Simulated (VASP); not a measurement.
# GeH2C in VASP: a series of runs

GeH2C is run at these levels: PBE+D3(BJ); tasks: single point.

Everything below comes from runs of VASP 6.6.1. Logs are shortened: lines on timing, memory, paths and dates and some standing lists are left out, and cuts for length are marked.

## 1. The cell of the first run

The cell holds a slab with vacuum, 4 atoms: a = 3.201 Å, b = 3.201 Å, c = 32.000 Å, α = 90.00°, β = 90.00°, γ = 120.00°.

## 2. Single point, PBE+D3(BJ)

Contents of INCAR:

```
SYSTEM = GeH2C
PREC = Accurate
ENCUT = 520
EDIFF = 1E-6
ISMEAR = 0
SIGMA = 0.1
LREAL = .FALSE.
LASPH = .TRUE.
NELM = 120
ALGO = Normal
ISIF = 2
LWAVE = .FALSE.
LCHARG = .FALSE.
LDIPOL = .TRUE.
IDIPOL = 3
DIPOL = 0.5 0.5 0.497
GGA = PE
IVDW = 12
NBANDS = 18
GGA_COMPAT = .FALSE.
NELMDL = -8
```

Contents of KPOINTS:

```
regular mesh
0
G
  9 9 1
  0 0 0
```

Contents of POSCAR:

```
GeH2C
1.0
    3.2006800000      0.0000000000      0.0000000000
   -1.6003400000      2.7718701894      0.0000000000
    0.0000000000      0.0000000000     32.0000000000
C Ge H
1 1 2
Direct
    0.3333333333      0.6666666667      0.5102083333
    0.6666666667      0.3333333333      0.4897916667
    0.3333333333      0.6666666667      0.5436458333
    0.6666666667      0.3333333333      0.4426041667
```

Potentials or basis: VASP PAW PBE potentials, release 64 (C, Ge_d, H).

Run with:

```
cat potpaw_PBE.64/C/POTCAR potpaw_PBE.64/Ge_d/POTCAR potpaw_PBE.64/H/POTCAR > POTCAR
mpirun -np 1 vasp_std > vasp.out
```

OUTCAR:

```text
SYSTEM = GeH2C
   PREC = Accurate
   ENCUT = 520
   EDIFF = 1E-6
   ISMEAR = 0
   LREAL = .FALSE.
   LASPH = .TRUE.
   NELM = 120
   ISIF = 2
   GGA = PE
   IVDW = 12
   NELMDL = -8
 IVDW          = 12

 ion  position               nearest neighbor table
   1  0.333  0.667  0.510-   3 1.07   2 1.96   2 1.96   2 1.96
   2  0.667  0.333  0.490-   4 1.51   1 1.96   1 1.96   1 1.96
   3  0.333  0.667  0.544-   1 1.07
   4  0.667  0.333  0.443-   2 1.51

  LATTYP: Found a hexagonal cell.
 ALAT       =     3.2006800000
 C/A-ratio  =     9.9978754515

  Lattice vectors:

 A1 = (   3.2006800000,   0.0000000000,   0.0000000000)
 A2 = (  -1.6003400000,   2.7718701894,   0.0000000000)
 A3 = (   0.0000000000,   0.0000000000,  32.0000000000)

Analysis of symmetry for initial positions (statically):
=====================================================================
 Subroutine PRICEL returns:
 Original cell was already a primitive cell.

 Routine SETGRP: Setting up the symmetry group for a
 hexagonal supercell.

 Subroutine GETGRP returns: Found  6 space group operations
 (whereof  6 operations were pure point group operations)
 out of a pool of 24 trial point group operations.

The static configuration has the point symmetry C_3v.

Analysis of symmetry for dynamics (positions and initial velocities):
=====================================================================
 Subroutine PRICEL returns:
 Original cell was already a primitive cell.

 Routine SETGRP: Setting up the symmetry group for a
 hexagonal supercell.

 Subroutine GETGRP returns: Found  6 space group operations
 (whereof  6 operations were pure point group operations)
 out of a pool of 24 trial point group operations.

The dynamic configuration has the point symmetry C_3v.

 Subroutine INISYM returns: Found  6 space group operations
 (whereof  6 operations are pure point group operations),
 and found     1 'primitive' translations

----------------------------------------------------------------------------------------

                                     Primitive cell

  volume of cell :     283.8998

  direct lattice vectors                    reciprocal lattice vectors
     3.200680000  0.000000000  0.000000000     0.312433608  0.180383628  0.000000000
    -1.600340000  2.771870189  0.000000000     0.000000000  0.360767255  0.000000000
     0.000000000  0.000000000 32.000000000     0.000000000  0.000000000  0.031250000

  length of vectors
     3.200680000  3.200680000 32.000000000     0.360767255  0.360767255  0.031250000

  position of ions in fractional coordinates (direct lattice)
     0.333333333  0.666666667  0.510208333
     0.666666667  0.333333333  0.489791667
     0.333333333  0.666666667  0.543645833
     0.666666667  0.333333333  0.442604167

  ion indices of the primitive-cell ions
   primitive index   ion index
                 1           1
                 2           2
                 3           3
                 4           4

----------------------------------------------------------------------------------------

 KPOINTS: regular mesh

Automatic generation of k-mesh.
 Grid dimensions read from file:
 generate k-points for:    9    9    1

 Generating k-lattice:

  Cartesian coordinates                     Fractional coordinates (reciprocal lattice)
     0.034714845  0.020042625  0.000000000     0.111111111 -0.000000000  0.000000000
     0.000000000  0.040085251  0.000000000     0.000000000  0.111111111  0.000000000
     0.000000000  0.000000000  0.031250000     0.000000000  0.000000000  1.000000000

  Length of vectors
     0.040085251  0.040085251  0.031250000

  Shift w.r.t. Gamma in fractional coordinates (k-lattice)
     0.000000000  0.000000000  0.000000000

 Subroutine IBZKPT returns following result:
 ===========================================

 Found     12 irreducible k-points:

 Following reciprocal coordinates:
            Coordinates               Weight
  0.000000  0.000000  0.000000      1.000000
  0.111111  0.000000  0.000000      6.000000
  0.222222  0.000000  0.000000      6.000000
  0.333333  0.000000  0.000000      6.000000
  0.444444  0.000000  0.000000      6.000000
  0.111111  0.111111  0.000000      6.000000
  0.222222  0.111111  0.000000     12.000000
  0.333333  0.111111  0.000000     12.000000
  0.444444  0.111111  0.000000      6.000000
  0.222222  0.222222  0.000000      6.000000
  0.333333  0.222222  0.000000     12.000000
  0.333333  0.333333  0.000000      2.000000
   k-points           NKPTS =     12   k-points in BZ     NKDIM =     12   number of bands    NBANDS=     18
   number of dos      NEDOS =    301   number of ions     NIONS =      4
   total plane-waves  NPLWV = 138240
   dimension x,y,z NGX =    24 NGY =   24 NGZ =  240
   dimension x,y,z NGXF=    48 NGYF=   48 NGZF=  480
   ions per type =               1   1   2
   NGX,Y,Z   is equivalent  to a cutoff of  12.47, 12.47, 12.47 a.u.
   NGXF,Y,Z  is equivalent  to a cutoff of  24.93, 24.93, 24.94 a.u.
 SYSTEM =  GeH2C
   PREC   = accura    normal or accurate (medium, high low for compatibility)
   ISTART =      0    job   : 0-new  1-cont  2-samecut
   ICHARG =      2    charge: 1-file 2-atom 10-const
   ISPIN  =      1    spin polarized calculation?
   LNONCOLLINEAR =      F non collinear calculations
   LSORBIT =      F    spin-orbit coupling
   LASPH  =      T    aspherical Exc in radial PAW
   ENCUT  =  520.0 eV  38.22 Ry    6.18 a.u.   5.95  5.95 59.50*2*pi/ulx,y,z
   NELM   =    120;   NELMIN=  2; NELMDL= -8     # of ELM steps
   EDIFF  = 0.1E-05   stopping-criterion for ELM
   LREAL  =      F    real-space projection
   EDIFFG = 0.1E-04   stopping-criterion for IOM
   NSW    =      0    number of steps for IOM
   IBRION =     -1    ionic relax: 0-MD 1-quasi-New 2-CG
   NFREE  =      0    steps in history (QN), initial steepest desc. (CG)
   ISIF   =      2    stress and relaxation
   ISYM   =      2    0-nonsym 1-usesym 2-fastsym
   POTIM  = 0.5000    time-step for ionic-motion
   TEBEG  =    0.0;   TEEND  =   0.0 temperature during run
   PSTRESS=    0.0 pullay stress
   NELECT =      20.0000    total number of electrons
   NUPDOWN=      -1.0000    fix difference up-down
   EMIN   =  10.00;   EMAX   =-10.00  energy-range for DOS
   EFERMI =   0.00;   METHOD = LEGACY
   ISMEAR =     0;   SIGMA  =   0.10  broadening in eV -4-tet -1-fermi 0-gaus
   EFERMI_NEDOS =   21; number of points for ismear=-14 and -15
   IALGO  =     38    algorithm
   IMIX   =      4    mixing-type and parameters
     AMIX     =   0.40;   BMIX     =  1.00
     AMIX_MAG =   1.60;   BMIX_MAG =  1.00
  volume/ion in A,a.u.               =      70.97       478.96
  Fermi-wavevector in a.u.,A,eV,Ry     =   0.676129  1.277699  6.219916  0.457151
  Thomas-Fermi vector in A             =   1.753351
   LORBIT       =      0    0 simple, 1 ext, 2 COOP (PROOUT), +10 PAW based schemes
   GGA     = PE    functional components
   LHFCALC =     F    Hartree Fock is set to
   AEXX    =    0.0000 exact exchange contribution
   IVDW    =    12    specifies the selected vdW correction
   LEPSILON=     F    determine dielectric tensor
   LRPA    =     F    only Hartree local field effects (RPA)
 non-spin polarized calculation
 Gauss-broadening in eV      SIGMA  =   0.10
  energy-cutoff  :      520.00
  volume of cell :      283.90
 maximum number of plane-waves:      7699
 NGX is ok and might be reduce to    24
   NGX = 11   NGY = 11   NGZ =119

 dipolmoment           0.000000      0.000000      0.007283 electrons x Angstroem

 number of electron      20.0000003 magnetization

 dipolmoment           0.000000      0.000000     -0.057251 electrons x Angstroem

 Free energy of the ion-electron system (eV)
  ---------------------------------------------------
  ext. energy  EPLUGINS =         0.00000000
  ---------------------------------------------------
  free energy    TOTEN  =       -19.93042896 eV

  energy without entropy =      -19.93042896  energy(sigma->0) =      -19.93042896

 E-fermi :  -3.0601     XC(G=0):  -1.7048

 val. band max:       -3.5478642826   @ k =   0.0000   0.0000   0.0000
 cond. band min:      -0.3178143571   @ k =   0.0000   0.0000   0.0000
 fundamental gap:      3.2300499255
 Fermi energy:        -3.0601426645

 k-point     1 :       0.0000    0.0000    0.0000
  band No.  band energies     occupation
      1     -27.1189      2.00000
      2     -27.0847      2.00000
      3     -27.0847      2.00000
      4     -26.9991      2.00000
      5     -26.9991      2.00000
      6     -17.6242      2.00000
[... 10 lines left out ...]
     17       2.0178      0.00000
     18       2.6370      0.00000

 k-point     2 :       0.1111    0.0000    0.0000
  band No.  band energies     occupation
      1     -27.1156      2.00000
      2     -27.0855      2.00000
      3     -27.0778      2.00000
      4     -27.0024      2.00000
      5     -26.9990      2.00000
      6     -17.4328      2.00000
[... 10 lines left out ...]
     17       2.2637      0.00000
     18       2.8040      0.00000

 k-point     3 :       0.2222    0.0000    0.0000
  band No.  band energies     occupation
      1     -27.1142      2.00000
      2     -27.0813      2.00000
      3     -27.0616      2.00000
      4     -27.0104      2.00000
      5     -26.9974      2.00000
      6     -16.8723      2.00000
[... 10 lines left out ...]
     17       2.9399      0.00000
     18       3.3768      0.00000

 k-point     4 :       0.3333    0.0000    0.0000
  band No.  band energies     occupation
      1     -27.1208      2.00000
      2     -27.0700      2.00000
      3     -27.0467      2.00000
      4     -27.0180      2.00000
      5     -26.9918      2.00000
      6     -16.0096      2.00000
[... 10 lines left out ...]
     17       3.8417      0.00000
     18       4.1518      0.00000

 k-point     5 :       0.4444    0.0000    0.0000
  band No.  band energies     occupation
      1     -27.1267      2.00000
      2     -27.0628      2.00000
      3     -27.0400      2.00000
      4     -27.0212      2.00000
      5     -26.9850      2.00000
      6     -15.1239      2.00000
[... 10 lines left out ...]
     17       5.1921      0.00000
     18       5.4624      0.00000

 k-point     6 :       0.1111    0.1111    0.0000
  band No.  band energies     occupation
      1     -27.1116      2.00000
      2     -27.0863      2.00000
      3     -27.0655      2.00000
      4     -27.0077      2.00000
      5     -26.9984      2.00000
      6     -17.0563      2.00000
[... 10 lines left out ...]
     17       2.6758      0.00000
     18       3.0527      0.00000

 k-point     7 :       0.2222    0.1111    0.0000
  band No.  band energies     occupation
      1     -27.1121      2.00000
      2     -27.0795      2.00000
      3     -27.0510      2.00000
      4     -27.0148      2.00000
      5     -26.9956      2.00000
      6     -16.3384      2.00000
[... 10 lines left out ...]
     17       3.5658      0.00000
     18       3.8743      0.00000

 k-point     8 :       0.3333    0.1111    0.0000
  band No.  band energies     occupation
      1     -27.1177      2.00000
      2     -27.0677      2.00000
      3     -27.0437      2.00000
      4     -27.0192      2.00000
      5     -26.9902      2.00000
      6     -15.4156      2.00000
[... 10 lines left out ...]
     17       4.6956      0.00000
     18       4.9315      0.00000

 k-point     9 :       0.4444    0.1111    0.0000
  band No.  band energies     occupation
      1     -27.1205      2.00000
      2     -27.0628      2.00000
      3     -27.0422      2.00000
      4     -27.0201      2.00000
      5     -26.9874      2.00000
      6     -14.8509      2.00000
[... 10 lines left out ...]
     17       5.6092      0.00000
     18       5.6446      0.00000

 k-point    10 :       0.2222    0.2222    0.0000
  band No.  band energies     occupation
      1     -27.1065      2.00000
      2     -27.0759      2.00000
      3     -27.0458      2.00000
      4     -27.0172      2.00000
      5     -26.9943      2.00000
      6     -15.5342      2.00000
[... 10 lines left out ...]
     17       4.4389      0.00000
     18       4.8376      0.00000

 k-point    11 :       0.3333    0.2222    0.0000
  band No.  band energies     occupation
      1     -27.1049      2.00000
      2     -27.0672      2.00000
      3     -27.0472      2.00000
      4     -27.0161      2.00000
      5     -26.9959      2.00000
      6     -14.7466      2.00000
[... 10 lines left out ...]
     17       5.6792      0.00000
     18       5.8837      0.00000

 k-point    12 :       0.3333    0.3333    0.0000
  band No.  band energies     occupation
      1     -27.0966      2.00000
      2     -27.0664      2.00000
      3     -27.0511      2.00000
      4     -27.0088      2.00000
      5     -27.0055      2.00000
      6     -14.4179      2.00000
[... 10 lines left out ...]
     17       6.7315      0.00000
     18       6.9886      0.00000

------------------------ aborting loop because EDIFF is reached ----------------------------------------

 vacuum level on the upper side and lower side of the slab       (xc-potential included)        -0.581         0.567

 Edisp (eV)   -0.32899

 E8    (eV) :    -0.1237

  FORCE on cell =-STRESS in cart. coord.  units (eV):
  Direction    XX          YY          ZZ          XY          YZ          ZX
  --------------------------------------------------------------------------------------
  -------------------------------------------------------------------------------------
  Total       0.98137     0.98137     1.65754     0.00000     0.00000     0.00000
  in kB       5.53833     5.53833     9.35426     0.00000     0.00000     0.00000
  external pressure =        6.81 kB  Pullay stress =        0.00 kB

 VOLUME and BASIS-vectors are now :
 -----------------------------------------------------------------------------
  energy-cutoff  :      520.00
  volume of cell :      283.90
      direct lattice vectors                 reciprocal lattice vectors
     3.200680000  0.000000000  0.000000000     0.312433608  0.180383628  0.000000000
    -1.600340000  2.771870189  0.000000000     0.000000000  0.360767255  0.000000000
     0.000000000  0.000000000 32.000000000     0.000000000  0.000000000  0.031250000

 POSITION                                       TOTAL-FORCE (eV/Angst)
 -----------------------------------------------------------------------------------
     -0.00000      1.84791     16.32667         0.000000     -0.000000     -1.342112
      1.60034      0.92396     15.67333        -0.000000      0.000000      0.891980
     -0.00000      1.84791     17.39667         0.000000     -0.000000      1.006134
      1.60034      0.92396     14.16333         0.000000     -0.000000     -0.556003
 -----------------------------------------------------------------------------------
    total drift:                                0.000000     -0.000000      0.001374

  FREE ENERGIE OF THE ION-ELECTRON SYSTEM (eV)
  ---------------------------------------------------
  free  energy   TOTEN  =       -20.2594213308 eV

  energy  without entropy=      -20.2594213308  energy(sigma->0) =      -20.25942133

 vacuum level on the upper side and lower side of the slab         0.449         1.615
```

It took 2.3 min on 1 thread of Intel Xeon (Emerald Rapids), shared host; peak memory 0.4 GiB.

Results:

```yaml
Free_energy: -20.2594 eV
Largest_force: 1.342 eV/Å
Band_gap_on_the_k_mesh: 3.23 eV
Dispersion_energy_per_atom: -0.082 eV
```

Forces on the atoms (eV/Å):
```
C    0.000  0.000 -1.342
Ge   0.000  0.000  0.892
H    0.000  0.000  1.006
H    0.000  0.000 -0.556
```

## 3. Single point, PBE+D3(BJ)

This run uses another cell than the first one.

Contents of INCAR:

```
SYSTEM = GeH2C
PREC = Accurate
ENCUT = 520
EDIFF = 1E-6
ISMEAR = 0
SIGMA = 0.02
LREAL = .False.
LASPH = .True.
NELM = 120
ALGO = Normal
ISIF = 2
LWAVE = .False.
LCHARG = .False.
LDIPOL = .True.
IDIPOL = 3
DIPOL = 0.5 0.5 0.497
GGA = PE
IVDW = 12
NBANDS = 18
GGA_COMPAT = .False.
NELMDL = -8
```

Contents of KPOINTS:

```
Automatic mesh
0
Gamma
  9 9 1
  0 0 0
```

Contents of POSCAR:

```
GeH2C
1.0
    3.2525142890      0.0000000000      0.0000000000
   -1.6262571445      2.8167600005      0.0000000000
    0.0000000000      0.0000000000     32.0000000000
C Ge H
1 1 2
Direct
    0.3333333333      0.6666666667      0.5096332159
    0.6666666667      0.3333333333      0.4904467564
    0.3333333333      0.6666666667      0.5440567116
    0.6666666667      0.3333333333      0.4421133160
```

Potentials or basis: VASP PAW PBE potentials, release 64 (C, Ge_d, H).

Run with:

```
cat potpaw_PBE.64/C/POTCAR potpaw_PBE.64/Ge_d/POTCAR potpaw_PBE.64/H/POTCAR > POTCAR
mpirun -np 1 vasp_std > vasp.out
```

Wall time 2.1 min (1 thread of Intel Xeon 8481C, shared host); peak memory 0.41 GiB.

It converged, with:

- Free energy: -20.3071 eV
- Largest force: 0.034 eV/Å
- Band gap on the k mesh: 3.34 eV
- Dispersion energy per atom: -0.079 eV

Forces in eV/Å, atoms in the order of the input:
```
C    0.000  0.000 -0.034
Ge   0.000  0.000 -0.021
H    0.000  0.000  0.024
H    0.000  0.000  0.031
```

Levels at points of the mesh, in eV from the valence-band top:
| k point | band 7 | band 8 | band 9 | band 10 | band 11 | band 12 | band 13 | band 14 |
| --- | --- | --- | --- | --- | --- | --- | --- | --- |
| (0.00, 0.00, 0.00) | -7.45 | -2.56 | 0.00 | 0.00 | 3.34 | 4.21 | 4.41 | 4.90 |
